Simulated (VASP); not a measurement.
# ZrTeSe in VASP: notebook

The runs below take ZrTeSe through single point, with PBE+D3(BJ).

Everything below comes from runs of VASP 6.6.1. Logs are shortened: lines on timing, memory, paths and dates and some standing lists are left out, and cuts for length are marked.

### 1 The cell of the first run

The cell holds a slab with vacuum, 6 atoms: a = 3.767 Å, b = 3.767 Å, c = 24.597 Å, α = 90.00°, β = 90.00°, γ = 120.00°.

### 2 Single point, PBE+D3(BJ) (layers slid over each other)

The input, INCAR:

```
SYSTEM = ZrTeSe
  PREC = Accurate
  ENCUT = 400
  EDIFF = 1E-6
  ISMEAR = 0
  SIGMA = 0.05
  LREAL = .FALSE.
  LASPH = .TRUE.
  NELM = 120
  ALGO = Normal
  ISIF = 2
  LWAVE = .FALSE.
  LCHARG = .FALSE.
  LDIPOL = .TRUE.
  IDIPOL = 3
  DIPOL = 0.5 0.5 0.402
  GGA = PE
  IVDW = 12
  NBANDS = 33
  GGA_COMPAT = .FALSE.
  NELMDL = -8
```

The input, KPOINTS:

```
regular mesh
0
G
  9 9 1
  0 0 0
```

The input, POSCAR:

```
ZrTeSe
1.0
    3.7665602321      0.0000000000      0.0000000000
   -1.8832801161      3.2619368458      0.0000000000
    0.0000000000      0.0000000000     24.5974555228
Zr Se Te
2 2 2
Direct
    0.0000000000      0.0000000000      0.2632163300
    0.6666666667      1.5000000000      0.5526254421
    0.3333333333      0.6666666667      0.3272179008
    0.3333333333      0.8333333333      0.6166270129
    0.3333333333      0.6666666667      0.1829457521
    0.3333333333      0.8333333333      0.4723548641
```

Potentials or basis: VASP PAW PBE potentials, release 64 (Zr_sv, Se, Te).

On the command line:

```
cat potpaw_PBE.64/Zr_sv/POTCAR potpaw_PBE.64/Se/POTCAR potpaw_PBE.64/Te/POTCAR > POTCAR
mpirun -np 1 vasp_std > vasp.out
```

OUTCAR:

```text
SYSTEM = ZrTeSe
   PREC = Accurate
   ENCUT = 400
   EDIFF = 1E-6
   ISMEAR = 0
   LREAL = .FALSE.
   LASPH = .TRUE.
   NELM = 120
   ISIF = 2
   GGA = PE
   IVDW = 12
   NELMDL = -8
 IVDW          = 12

 ion  position               nearest neighbor table
   1  0.000  0.000  0.263-   3 2.68   3 2.68   3 2.68   5 2.94   5 2.94   5 2.94
   2  0.667  0.500  0.553-   4 2.68   4 2.68   4 2.68   6 2.94   6 2.94   6 2.94
   3  0.333  0.667  0.327-   1 2.68   1 2.68   1 2.68
   4  0.333  0.833  0.617-   2 2.68   2 2.68   2 2.68
   5  0.333  0.667  0.183-   1 2.94   1 2.94   1 2.94
   6  0.333  0.833  0.472-   2 2.94   2 2.94   2 2.94

  LATTYP: Found a hexagonal cell.
 ALAT       =     3.7665602321
 C/A-ratio  =     6.5304824580

  Lattice vectors:

 A1 = (   3.7665602321,   0.0000000000,   0.0000000000)
 A2 = (  -1.8832801161,   3.2619368458,   0.0000000000)
 A3 = (   0.0000000000,   0.0000000000,  24.5974555228)

Analysis of symmetry for initial positions (statically):
=====================================================================
 Subroutine PRICEL returns:
 Original cell was already a primitive cell.

 Routine SETGRP: Setting up the symmetry group for a
 hexagonal supercell.

 Subroutine GETGRP returns: Found  1 space group operations
 (whereof  1 operations were pure point group operations)
 out of a pool of 24 trial point group operations.

The static configuration has the point symmetry C_1 .

Analysis of symmetry for dynamics (positions and initial velocities):
=====================================================================
 Subroutine PRICEL returns:
 Original cell was already a primitive cell.

 Routine SETGRP: Setting up the symmetry group for a
 hexagonal supercell.

 Subroutine GETGRP returns: Found  1 space group operations
 (whereof  1 operations were pure point group operations)
 out of a pool of 24 trial point group operations.

The dynamic configuration has the point symmetry C_1 .

 Subroutine INISYM returns: Found  1 space group operations
 (whereof  1 operations are pure point group operations),
 and found     1 'primitive' translations

----------------------------------------------------------------------------------------

                                     Primitive cell

  volume of cell :     302.2113

  direct lattice vectors                    reciprocal lattice vectors
     3.766560232  0.000000000  0.000000000     0.265494228  0.153283164  0.000000000
    -1.883280116  3.261936846  0.000000000     0.000000000  0.306566328  0.000000000
     0.000000000  0.000000000 24.597455523     0.000000000  0.000000000  0.040654612

[... 105 lines left out ...]
   EFERMI =   0.00;   METHOD = LEGACY
   ISMEAR =     0;   SIGMA  =   0.05  broadening in eV -4-tet -1-fermi 0-gaus
   EFERMI_NEDOS =   21; number of points for ismear=-14 and -15
   IALGO  =     38    algorithm
   IMIX   =      4    mixing-type and parameters
     AMIX     =   0.40;   BMIX     =  1.00
     AMIX_MAG =   1.60;   BMIX_MAG =  1.00
  volume/ion in A,a.u.               =      50.37       339.90
  Fermi-wavevector in a.u.,A,eV,Ry     =   0.886581  1.675395 10.694528  0.786026
  Thomas-Fermi vector in A             =   2.007766
   LORBIT       =      0    0 simple, 1 ext, 2 COOP (PROOUT), +10 PAW based schemes
   GGA     = PE    functional components
   LHFCALC =     F    Hartree Fock is set to
   AEXX    =    0.0000 exact exchange contribution
   IVDW    =    12    specifies the selected vdW correction
   LEPSILON=     F    determine dielectric tensor
   LRPA    =     F    only Hartree local field effects (RPA)
 non-spin polarized calculation
 Gauss-broadening in eV      SIGMA  =   0.05
  energy-cutoff  :      400.00
  volume of cell :      302.21
 maximum number of plane-waves:      5526
 NGX is ok and might be reduce to    28
   NGX = 13   NGY = 13   NGZ = 81

 dipolmoment           0.000000      0.000000      0.003778 electrons x Angstroem

 number of electron      48.0000000 magnetization

 dipolmoment           0.000000      0.000000     -0.023396 electrons x Angstroem

 Free energy of the ion-electron system (eV)
  ---------------------------------------------------
  ext. energy  EPLUGINS =         0.00000000
  ---------------------------------------------------
  free energy    TOTEN  =       -36.31743523 eV

  energy without entropy =      -36.31644708  energy(sigma->0) =      -36.31694115

 E-fermi :   0.5963     XC(G=0):  -5.7178

 val. band max:        0.5615682610   @ k =   0.0000   0.0000   0.0000
 cond. band min:       0.6529246172   @ k =  -0.4444   0.4444   0.0000
 fundamental gap:      0.0913563562
 Fermi energy:         0.5963474870

 k-point     1 :       0.0000    0.0000    0.0000
  band No.  band energies     occupation
      1     -48.7346      2.00000
      2     -48.4927      2.00000
      3     -26.7378      2.00000
      4     -26.7275      2.00000
      5     -26.7247      2.00000
      6     -26.4936      2.00000
[... 853 lines left out ...]
     32       4.3518      0.00000
     33       4.7683      0.00000

 [... further k-points ...]

------------------------ aborting loop because EDIFF is reached ----------------------------------------

 vacuum level on the upper side and lower side of the slab       (xc-potential included)        -0.393        -0.055

 Edisp (eV)   -2.10374

 E8    (eV) :    -1.0010

  FORCE on cell =-STRESS in cart. coord.  units (eV):
  Direction    XX          YY          ZZ          XY          YZ          ZX
  --------------------------------------------------------------------------------------
  -------------------------------------------------------------------------------------
  Total      -0.28487    -0.28565    -0.01398    -0.01770     0.10913    -0.04442
  in kB      -1.51027    -1.51440    -0.07412    -0.09382     0.57857    -0.23548
  external pressure =       -1.03 kB  Pullay stress =        0.00 kB

 VOLUME and BASIS-vectors are now :
 -----------------------------------------------------------------------------
  energy-cutoff  :      400.00
  volume of cell :      302.21
      direct lattice vectors                 reciprocal lattice vectors
     3.766560232  0.000000000  0.000000000     0.265494228  0.153283164  0.000000000
    -1.883280116  3.261936846  0.000000000     0.000000000  0.306566328  0.000000000
     0.000000000  0.000000000 24.597455523     0.000000000  0.000000000  0.040654612

 POSITION                                       TOTAL-FORCE (eV/Angst)
 -----------------------------------------------------------------------------------
      0.00000      0.00000      6.47445         0.000728     -0.006412      0.027336
      1.56940      1.63097     13.59318        -0.003997      0.010637     -0.068532
     -0.00000      2.17462      8.04873         0.028735     -0.051645     -0.016648
     -0.31388      2.71828     15.16746         0.004498     -0.006950      0.040576
     -0.00000      2.17462      4.50000        -0.007620      0.014597     -0.023952
     -0.31388      2.71828     11.61873        -0.022345      0.039774      0.041219
 -----------------------------------------------------------------------------------
    total drift:                               -0.000127     -0.000021     -0.000681

  FREE ENERGIE OF THE ION-ELECTRON SYSTEM (eV)
  ---------------------------------------------------
  free  energy   TOTEN  =       -38.4211734063 eV

  energy  without entropy=      -38.4201852510  energy(sigma->0) =      -38.42067933

 vacuum level on the upper side and lower side of the slab         5.597         5.943
```

stdout:

```text
POSCAR found type information on POSCAR ZrSeTe
 POSCAR found :  3 types and       6 ions
 scaLAPACK will be used
 LDA part: xc-table for (Slater+PW92), standard interpolation
 POSCAR, INCAR and KPOINTS ok, starting setup
 FFT: planning ... GRIDC
 FFT: planning ... GRID_SOFT
 FFT: planning ... GRID
 WAVECAR not read
 entering main loop
```

Run time: 26 min. Hardware: 1 thread of Oxide Virtual Turin-like, shared host; peak memory 0.49 GiB.

Results:

```yaml
Free_energy: -38.4212 eV
Largest_force: 0.069 eV/Å
Band_gap_on_the_k_mesh: 0.09 eV (least direct gap 0.41 eV)
Dispersion_energy_per_atom: -0.351 eV
```

Forces in eV/Å, atoms in the order of the input:
```
Zr   0.001 -0.006  0.027
Zr  -0.004  0.011 -0.069
Se   0.029 -0.052 -0.017
Se   0.004 -0.007  0.041
Te  -0.008  0.015 -0.024
Te  -0.022  0.040  0.041
```

Caveat: the cell differs from its parent crystal (layers slid over each other); semilocal functionals underestimate gaps, and a narrow one can read as zero; spin-orbit coupling is left out, which moves the levels of the heavy elements.

### 3 Single point, PBE+D3(BJ) (layers slid over each other)

The input, INCAR:

```
  PREC = Accurate
  ENCUT = 400
  EDIFF = 1E-6
  ISMEAR = 0
  SIGMA = 0.05
  LREAL = False
  LASPH = True
  NELM = 120
  ALGO = Normal
  ISIF = 2
  LWAVE = False
  LCHARG = False
  LDIPOL = True
  IDIPOL = 3
  DIPOL = 0.5 0.5 0.402
  GGA = PE
  IVDW = 12
  NBANDS = 33
  GGA_COMPAT = False
  NELMDL = -8
```

The input, KPOINTS:

```
Automatic mesh
0
Gamma
  9 9 1
```

The input, POSCAR:

```
ZrTeSe
1.0
    3.7665602321      0.0000000000      0.0000000000
   -1.8832801161      3.2619368458      0.0000000000
    0.0000000000      0.0000000000     24.5974555228
Zr Se Te
2 2 2
Direct
    0.0000000000      0.0000000000      0.2632163300
    0.8333333333      2.0000000000      0.5526254421
    0.3333333333      0.6666666667      0.3272179008
    0.5000000000      1.3333333333      0.6166270129
    0.3333333333      0.6666666667      0.1829457521
    0.5000000000      1.3333333333      0.4723548641
```

Potentials or basis: VASP PAW PBE potentials, release 64 (Zr_sv, Se, Te).

On the command line:

```
cat potpaw_PBE.64/Zr_sv/POTCAR potpaw_PBE.64/Se/POTCAR potpaw_PBE.64/Te/POTCAR > POTCAR
mpirun -np 1 vasp_std > vasp.out
```

OUTCAR:

```text
PREC = Accurate
   ENCUT = 400
   EDIFF = 1E-6
   ISMEAR = 0
   LREAL = False
   LASPH = True
   NELM = 120
   ISIF = 2
   GGA = PE
   IVDW = 12
   NELMDL = -8
 IVDW          = 12

 ion  position               nearest neighbor table
   1  0.000  0.000  0.263-   3 2.68   3 2.68   3 2.68   5 2.94   5 2.94   5 2.94
   2  0.833  0.000  0.553-   4 2.68   4 2.68   4 2.68   6 2.94   6 2.94   6 2.94
   3  0.333  0.667  0.327-   1 2.68   1 2.68   1 2.68
   4  0.500  0.333  0.617-   2 2.68   2 2.68   2 2.68
   5  0.333  0.667  0.183-   1 2.94   1 2.94   1 2.94
   6  0.500  0.333  0.472-   2 2.94   2 2.94   2 2.94

  LATTYP: Found a hexagonal cell.
 ALAT       =     3.7665602321
 C/A-ratio  =     6.5304824580

  Lattice vectors:

 A1 = (   3.7665602321,   0.0000000000,   0.0000000000)
 A2 = (  -1.8832801161,   3.2619368458,   0.0000000000)
 A3 = (   0.0000000000,   0.0000000000,  24.5974555228)

Analysis of symmetry for initial positions (statically):
=====================================================================
 Subroutine PRICEL returns:
 Original cell was already a primitive cell.

 Routine SETGRP: Setting up the symmetry group for a
 hexagonal supercell.

 Subroutine GETGRP returns: Found  1 space group operations
 (whereof  1 operations were pure point group operations)
 out of a pool of 24 trial point group operations.

The static configuration has the point symmetry C_1 .

Analysis of symmetry for dynamics (positions and initial velocities):
=====================================================================
 Subroutine PRICEL returns:
 Original cell was already a primitive cell.

 Routine SETGRP: Setting up the symmetry group for a
 hexagonal supercell.

 Subroutine GETGRP returns: Found  1 space group operations
 (whereof  1 operations were pure point group operations)
 out of a pool of 24 trial point group operations.

The dynamic configuration has the point symmetry C_1 .

 Subroutine INISYM returns: Found  1 space group operations
[... 134 lines left out ...]
   LEPSILON=     F    determine dielectric tensor
   LRPA    =     F    only Hartree local field effects (RPA)
 non-spin polarized calculation
 Gauss-broadening in eV      SIGMA  =   0.05
  energy-cutoff  :      400.00
  volume of cell :      302.21
 maximum number of plane-waves:      5526
 NGX is ok and might be reduce to    28
   NGX = 13   NGY = 13   NGZ = 81

 dipolmoment           0.000000      0.000000      0.005824 electrons x Angstroem

 number of electron      48.0000000 magnetization

 dipolmoment           0.000000      0.000000     -0.021164 electrons x Angstroem

 Free energy of the ion-electron system (eV)
  ---------------------------------------------------
  ext. energy  EPLUGINS =         0.00000000
  ---------------------------------------------------
  free energy    TOTEN  =       -36.36554621 eV

  energy without entropy =      -36.36508800  energy(sigma->0) =      -36.36531710

 E-fermi :   0.5922     XC(G=0):  -5.7177

 val. band max:        0.5375632019   @ k =   0.0000   0.0000   0.0000
 cond. band min:       0.6634805108   @ k =  -0.4444   0.4444   0.0000
 fundamental gap:      0.1259173090
 Fermi energy:         0.5922159115

 k-point     1 :       0.0000    0.0000    0.0000
  band No.  band energies     occupation
      1     -48.7237      2.00000
      2     -48.5235      2.00000
      3     -26.7268      2.00000
      4     -26.7157      2.00000
      5     -26.7138      2.00000
      6     -26.5252      2.00000
[... 853 lines left out ...]
     32       4.3736      0.00000
     33       4.7209      0.00000

 [... further k-points ...]

------------------------ aborting loop because EDIFF is reached ----------------------------------------

 vacuum level on the upper side and lower side of the slab       (xc-potential included)        -0.312        -0.005

 Edisp (eV)   -2.10688

 E8    (eV) :    -1.0033

  FORCE on cell =-STRESS in cart. coord.  units (eV):
  Direction    XX          YY          ZZ          XY          YZ          ZX
  --------------------------------------------------------------------------------------
  -------------------------------------------------------------------------------------
  Total      -0.24876    -0.23135    -0.68689    -0.02806    -0.02433     0.07778
  in kB      -1.31882    -1.22650    -3.64155    -0.14877    -0.12896     0.41237
  external pressure =       -2.06 kB  Pullay stress =        0.00 kB

 VOLUME and BASIS-vectors are now :
 -----------------------------------------------------------------------------
  energy-cutoff  :      400.00
  volume of cell :      302.21
      direct lattice vectors                 reciprocal lattice vectors
     3.766560232  0.000000000  0.000000000     0.265494228  0.153283164  0.000000000
    -1.883280116  3.261936846  0.000000000     0.000000000  0.306566328  0.000000000
     0.000000000  0.000000000 24.597455523     0.000000000  0.000000000  0.040654612

 POSITION                                       TOTAL-FORCE (eV/Angst)
 -----------------------------------------------------------------------------------
      0.00000      0.00000      6.47445        -0.008280      0.000897      0.042189
      3.13880      0.00000     13.59318         0.008820     -0.002349     -0.062762
     -0.00000      2.17462      8.04873        -0.027062      0.014195      0.099253
      1.25552      1.08731     15.16746        -0.003914      0.001929      0.021054
     -0.00000      2.17462      4.50000         0.009063     -0.004089     -0.006043
      1.25552      1.08731     11.61873         0.021373     -0.010583     -0.093692
 -----------------------------------------------------------------------------------
    total drift:                               -0.000142     -0.000119      0.000146

  FREE ENERGIE OF THE ION-ELECTRON SYSTEM (eV)
  ---------------------------------------------------
  free  energy   TOTEN  =       -38.4724234255 eV

  energy  without entropy=      -38.4719652248  energy(sigma->0) =      -38.47219433

 vacuum level on the upper side and lower side of the slab         5.699         6.007
```

It took 22 min on 1 thread of Oxide Virtual Turin-like, shared host; peak memory 0.49 GiB.

What came out:

* Free energy: -38.4724 eV
* Largest force: 0.104 eV/Å
* Band gap on the k mesh: 0.13 eV (least direct gap 0.44 eV)
* Dispersion energy per atom: -0.351 eV

Forces on the atoms (eV/Å):
```
Zr  -0.008  0.001  0.042
Zr   0.009 -0.002 -0.063
Se  -0.027  0.014  0.099
Se  -0.004  0.002  0.021
Te   0.009 -0.004 -0.006
Te   0.021 -0.011 -0.094
```

Levels at points of the mesh, in eV from the valence-band top:
| k point | band 22 | band 23 | band 24 | band 25 | band 26 | band 27 |
| --- | --- | --- | --- | --- | --- | --- |
| (0.00, 0.00, 0.00) | -0.20 | 0.00 | 0.00 | 1.25 | 1.66 | 2.96 |

Caveat: the cell differs from its parent crystal (layers slid over each other); semilocal functionals underestimate gaps, and a narrow one can read as zero; spin-orbit coupling is left out, which moves the levels of the heavy elements.
